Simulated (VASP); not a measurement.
# Cu2BrCl (R-3m) in VASP: single point with PBE

Aim: the single point of Cu2BrCl with PBE.

Program: VASP 6.6.1. These are calculated values, not measurements. Logs are shortened: lines on timing, memory, paths and dates and some standing lists are left out, and cuts for length are marked.

## (1) The cell of the first run

Symmetry: R-3m, No. 166, trigonal system. The conventional cell has a = 3.711 Å, b = 3.711 Å, c = 18.143 Å, α = 90.00°, β = 90.00°, γ = 120.00°. Cu (site symmetry 3m) has 3 Cl at 2.61 Å and 3 Br at 2.64 Å within 3.4 Å. Br (site symmetry -3m) has 6 Cu at 2.64 Å within 3.5 Å. Within 3.4 Å of Cl (site symmetry -3m) lie 6 Cu at 2.61 Å.

## (2) Single point, PBE

INCAR reads:

```
SYSTEM = Cu2BrCl
ALGO = Normal
EDIFF = 1E-6
ENCUT = 600
GGA = PE
GGA_COMPAT = .False.
ISIF = 2
ISMEAR = 0
LASPH = .True.
LCHARG = .False.
LREAL = .False.
LWAVE = .False.
NBANDS = 26
NELM = 120
PREC = Accurate
SIGMA = 0.01
```

KPOINTS reads:

```
k-points
0
Gamma
  4 4 4
  0 0 0
```

POSCAR reads:

```
Cu2BrCl
1.0
    1.8555100000      1.0712800000      6.0475100000
   -1.8555100000      1.0712800000      6.0475100000
    0.0000000000     -2.1425600000      6.0475100000
Cu Br Cl
2 1 1
Direct
    0.2484000000      0.2484000000      0.2484000000
    0.7516000000      0.7516000000      0.7516000000
    0.0000000000      0.0000000000      0.0000000000
    0.5000000000      0.5000000000      0.5000000000
```

Potentials or basis: VASP PAW PBE potentials, release 64 (Cu, Br, Cl).

Launch:

```sh
> cat potpaw_PBE.64/Cu/POTCAR potpaw_PBE.64/Br/POTCAR potpaw_PBE.64/Cl/POTCAR > POTCAR
> mpirun -np 1 vasp_std > vasp.out
```

OUTCAR:

```text
SYSTEM = Cu2BrCl
   EDIFF = 1E-6
   ENCUT = 600
   GGA = PE
   ISIF = 2
   ISMEAR = 0
   LASPH = .True.
   LREAL = .False.
   NELM = 120
   PREC = Accurate

 ion  position               nearest neighbor table
   1  0.248  0.248  0.248-   4 2.61   4 2.61   4 2.61   3 2.64   3 2.64   3 2.64
   2  0.752  0.752  0.752-   4 2.61   4 2.61   4 2.61   3 2.64   3 2.64   3 2.64
   3  0.000  0.000  0.000-   2 2.64   2 2.64   1 2.64   1 2.64   2 2.64   1 2.64
   4  0.500  0.500  0.500-   1 2.61   1 2.61   2 2.61   2 2.61   1 2.61   2 2.61

  LATTYP: Found a trigonal (rhomboedric) cell.
 ALAT       =     6.4158347390
 COS(alpha) =     0.8327174203

  Lattice vectors:

 A1 = (   1.8555100000,   1.0712800000,   6.0475100000)
 A2 = (  -1.8555100000,   1.0712800000,   6.0475100000)
 A3 = (   0.0000000000,  -2.1425600000,   6.0475100000)

Analysis of symmetry for initial positions (statically):
=====================================================================
 Subroutine PRICEL returns:
 Original cell was already a primitive cell.

 Routine SETGRP: Setting up the symmetry group for a
 trigonal (rhombohedral) supercell.

 Subroutine GETGRP returns: Found 12 space group operations
 (whereof 12 operations were pure point group operations)
 out of a pool of 12 trial point group operations.

The static configuration has the point symmetry D_3d.

Analysis of symmetry for dynamics (positions and initial velocities):
=====================================================================
 Subroutine PRICEL returns:
 Original cell was already a primitive cell.

 Routine SETGRP: Setting up the symmetry group for a
 trigonal (rhombohedral) supercell.

 Subroutine GETGRP returns: Found 12 space group operations
 (whereof 12 operations were pure point group operations)
 out of a pool of 12 trial point group operations.

The dynamic configuration has the point symmetry D_3d.

 Subroutine INISYM returns: Found 12 space group operations
 (whereof 12 operations are pure point group operations),
 and found     1 'primitive' translations

----------------------------------------------------------------------------------------

                                     Primitive cell

  volume of cell :      72.1264

  direct lattice vectors                    reciprocal lattice vectors
     1.855510000  1.071280000  6.047510000     0.269467694  0.155577129  0.055119104
    -1.855510000  1.071280000  6.047510000    -0.269467694  0.155577129  0.055119104
     0.000000000 -2.142560000  6.047510000     0.000000000 -0.311154258  0.055119104

  length of vectors
     6.415834739  6.415834739  6.415835141     0.315998729  0.315998729  0.315998557

  position of ions in fractional coordinates (direct lattice)
     0.248400000  0.248400000  0.248400000
     0.751600000  0.751600000  0.751600000
     0.000000000  0.000000000  0.000000000
     0.500000000  0.500000000  0.500000000

  ion indices of the primitive-cell ions
   primitive index   ion index
                 1           1
                 2           2
                 3           3
                 4           4

----------------------------------------------------------------------------------------

 KPOINTS: k-points

Automatic generation of k-mesh.
 Grid dimensions read from file:
 generate k-points for:    4    4    4

 Generating k-lattice:

  Cartesian coordinates                     Fractional coordinates (reciprocal lattice)
     0.067366923  0.038894282  0.013779776     0.250000000 -0.000000000  0.000000000
    -0.067366923  0.038894282  0.013779776    -0.000000000  0.250000000  0.000000000
     0.000000000 -0.077788564  0.013779776     0.000000000  0.000000000  0.250000000

  Length of vectors
     0.078999682  0.078999682  0.078999639

  Shift w.r.t. Gamma in fractional coordinates (k-lattice)
     0.000000000  0.000000000  0.000000000

 Subroutine IBZKPT returns following result:
 ===========================================

 Found     13 irreducible k-points:

 Following reciprocal coordinates:
            Coordinates               Weight
  0.000000  0.000000  0.000000      1.000000
  0.250000  0.000000  0.000000      6.000000
  0.500000  0.000000  0.000000      3.000000
  0.250000  0.250000  0.000000      6.000000
  0.500000  0.250000  0.000000     12.000000
 -0.250000  0.250000  0.000000      6.000000
  0.500000  0.500000  0.000000      3.000000
  0.250000  0.250000  0.250000      2.000000
  0.500000  0.250000  0.250000      6.000000
 -0.250000  0.250000  0.250000      6.000000
  0.500000  0.500000  0.250000      6.000000
 -0.250000  0.500000  0.250000      6.000000
  0.500000  0.500000  0.500000      1.000000
   k-points           NKPTS =     13   k-points in BZ     NKDIM =     13   number of bands    NBANDS=     26
   number of dos      NEDOS =    301   number of ions     NIONS =      4
   total plane-waves  NPLWV = 157464
   dimension x,y,z NGX =    54 NGY =   54 NGZ =   54
   dimension x,y,z NGXF=   108 NGYF=  108 NGZF=  108
   ions per type =               2   1   1
   NGX,Y,Z   is equivalent  to a cutoff of  13.99, 13.99, 13.99 a.u.
   NGXF,Y,Z  is equivalent  to a cutoff of  27.98, 27.98, 27.98 a.u.
 SYSTEM =  Cu2BrCl
   PREC   = accura    normal or accurate (medium, high low for compatibility)
   ISTART =      0    job   : 0-new  1-cont  2-samecut
   ICHARG =      2    charge: 1-file 2-atom 10-const
   ISPIN  =      1    spin polarized calculation?
   LNONCOLLINEAR =      F non collinear calculations
   LSORBIT =      F    spin-orbit coupling
   LASPH  =      T    aspherical Exc in radial PAW
   ENCUT  =  600.0 eV  44.10 Ry    6.64 a.u.  12.81 12.81 12.81*2*pi/ulx,y,z
   NELM   =    120;   NELMIN=  2; NELMDL= -5     # of ELM steps
   EDIFF  = 0.1E-05   stopping-criterion for ELM
   LREAL  =      F    real-space projection
[... 7 lines left out ...]
   TEBEG  =    0.0;   TEEND  =   0.0 temperature during run
   PSTRESS=    0.0 pullay stress
   NELECT =      36.0000    total number of electrons
   NUPDOWN=      -1.0000    fix difference up-down
   EMIN   =  10.00;   EMAX   =-10.00  energy-range for DOS
   EFERMI =   0.00;   METHOD = LEGACY
   ISMEAR =     0;   SIGMA  =   0.01  broadening in eV -4-tet -1-fermi 0-gaus
   EFERMI_NEDOS =   21; number of points for ismear=-14 and -15
   IALGO  =     38    algorithm
   IMIX   =      4    mixing-type and parameters
     AMIX     =   0.40;   BMIX     =  1.00
     AMIX_MAG =   1.60;   BMIX_MAG =  1.00
  volume/ion in A,a.u.               =      18.03       121.68
  Fermi-wavevector in a.u.,A,eV,Ry     =   1.298607  2.454011 22.944582  1.686379
  Thomas-Fermi vector in A             =   2.429924
   LORBIT       =      0    0 simple, 1 ext, 2 COOP (PROOUT), +10 PAW based schemes
   GGA     = PE    functional components
   LHFCALC =     F    Hartree Fock is set to
   AEXX    =    0.0000 exact exchange contribution
   IVDW    =     0    specifies the selected vdW correction
   LEPSILON=     F    determine dielectric tensor
   LRPA    =     F    only Hartree local field effects (RPA)
 non-spin polarized calculation
 Gauss-broadening in eV      SIGMA  =   0.01
  energy-cutoff  :      600.00
  volume of cell :       72.13
 maximum number of plane-waves:      2437
 NGX is ok and might be reduce to    54

 number of electron      36.0000009 magnetization

 Free energy of the ion-electron system (eV)
  ---------------------------------------------------
  ext. energy  EPLUGINS =         0.00000000
  ---------------------------------------------------
  free energy    TOTEN  =       -11.44176257 eV

  energy without entropy =      -11.44176257  energy(sigma->0) =      -11.44176257

 E-fermi :   5.2494     XC(G=0): -10.3793

 val. band max:        5.1538598888   @ k =   0.0000   0.0000   0.0000
 cond. band min:       5.3422353444   @ k =   0.0000   0.0000   0.0000
 fundamental gap:      0.1883754556
 Fermi energy:         5.2493718152

 k-point     1 :       0.0000    0.0000    0.0000
  band No.  band energies     occupation
      1     -11.8003      2.00000
      2     -11.0254      2.00000
      3      -1.9798      2.00000
      4       0.6625      2.00000
      5       0.6625      2.00000
      6       1.9498      2.00000
[... 18 lines left out ...]
     25      14.2661      0.00000
     26      14.2940      0.00000

 k-point     2 :       0.2500    0.0000    0.0000
  band No.  band energies     occupation
      1     -11.4786      2.00000
      2     -10.9134      2.00000
      3      -1.3113      2.00000
      4      -0.2563      2.00000
      5      -0.0298      2.00000
      6       0.5858      2.00000
[... 18 lines left out ...]
     25      12.8166      0.00000
     26      13.6030      0.00000

 k-point     3 :       0.5000    0.0000    0.0000
  band No.  band energies     occupation
      1     -11.0755      2.00000
      2     -10.8316      2.00000
      3      -1.2800      2.00000
      4      -1.2477      2.00000
      5       0.0136      2.00000
      6       0.2341      2.00000
[... 18 lines left out ...]
     25      13.2435      0.00000
     26      13.4386      0.00000

 k-point     4 :       0.2500    0.2500    0.0000
  band No.  band energies     occupation
      1     -11.4559      2.00000
      2     -10.9404      2.00000
      3      -1.2617      2.00000
      4      -0.4671      2.00000
      5       0.1388      2.00000
      6       0.6229      2.00000
[... 18 lines left out ...]
     25      12.8563      0.00000
     26      13.2355      0.00000
[... 177 lines left out ...]
      1     -11.3197      2.00000
      2     -11.0958      2.00000
      3      -0.9615      2.00000
      4      -0.8617      2.00000
      5       0.7053      2.00000
      6       0.7237      2.00000
[... 18 lines left out ...]
     25      12.3972      0.00000
     26      14.1295      0.00000

 k-point    12 :      -0.2500    0.5000    0.2500
  band No.  band energies     occupation
      1     -11.0752      2.00000
      2     -10.8320      2.00000
      3      -1.2707      2.00000
      4      -1.2605      2.00000
      5      -0.0058      2.00000
      6       0.2448      2.00000
[... 18 lines left out ...]
     25      13.2821      0.00000
     26      13.4220      0.00000

 k-point    13 :       0.5000    0.5000    0.5000
  band No.  band energies     occupation
      1     -11.4937      2.00000
      2     -11.3904      2.00000
      3      -0.4536      2.00000
      4      -0.4441      2.00000
      5       0.9110      2.00000
      6       0.9110      2.00000
[... 18 lines left out ...]
     25      12.6594      0.00000
     26      12.6594      0.00000

------------------------ aborting loop because EDIFF is reached ----------------------------------------

  FORCE on cell =-STRESS in cart. coord.  units (eV):
  Direction    XX          YY          ZZ          XY          YZ          ZX
  --------------------------------------------------------------------------------------
  -------------------------------------------------------------------------------------
  Total        0.6463400      0.6463409      0.4720878      0.0000000     -0.0000000      0.0000000
  in kB       14.3574545     14.3574760     10.4867086      0.0000000     -0.0000000      0.0000000
  external PRESSURE =      13.0672131 kB  Pullay stress =       0.0000000 kB

 VOLUME and BASIS-vectors are now :
 -----------------------------------------------------------------------------
  energy-cutoff  :      600.00
  volume of cell :       72.13
      direct lattice vectors                 reciprocal lattice vectors
     1.855510000  1.071280000  6.047510000     0.269467694  0.155577129  0.055119104
    -1.855510000  1.071280000  6.047510000    -0.269467694  0.155577129  0.055119104
     0.000000000 -2.142560000  6.047510000     0.000000000 -0.311154258  0.055119104

 POSITION                                       TOTAL-FORCE (eV/Angst)
 -----------------------------------------------------------------------------------
      0.00000      0.00000      4.50660         0.000000      0.000000     -0.115944
      0.00000      0.00000     13.63593         0.000000      0.000000      0.115944
      0.00000      0.00000      0.00000         0.000000      0.000000      0.000000
      0.00000      0.00000      9.07127         0.000000     -0.000000     -0.000000
 -----------------------------------------------------------------------------------
    total drift:                               -0.000000     -0.000000      0.000000

  FREE ENERGIE OF THE ION-ELECTRON SYSTEM (eV)
  ---------------------------------------------------
  free  energy   TOTEN  =       -11.4417625743 eV

  energy  without entropy=      -11.4417625743  energy(sigma->0) =      -11.44176257
```

Run time: 3.4 min. Hardware: 1 thread of Intel Xeon (Emerald Rapids), shared host; peak memory 0.4 GiB.

What came out:

| Quantity | Value |
| --- | --- |
| Free energy | -11.4418 eV |
| Pressure | 1.3 GPa |
| Largest force | 0.116 eV/Å |
| Band gap on the k mesh | 0.19 eV |

Forces in eV/Å, atoms in the order of the input:
```
Cu   0.000  0.000 -0.116
Cu   0.000  0.000  0.116
Br   0.000  0.000  0.000
Cl   0.000  0.000  0.000
```

Caveat: the k points lie up to 0.50 Å⁻¹ apart; semilocal functionals underestimate gaps, and a narrow one can read as zero. A k mesh can miss the band edges.
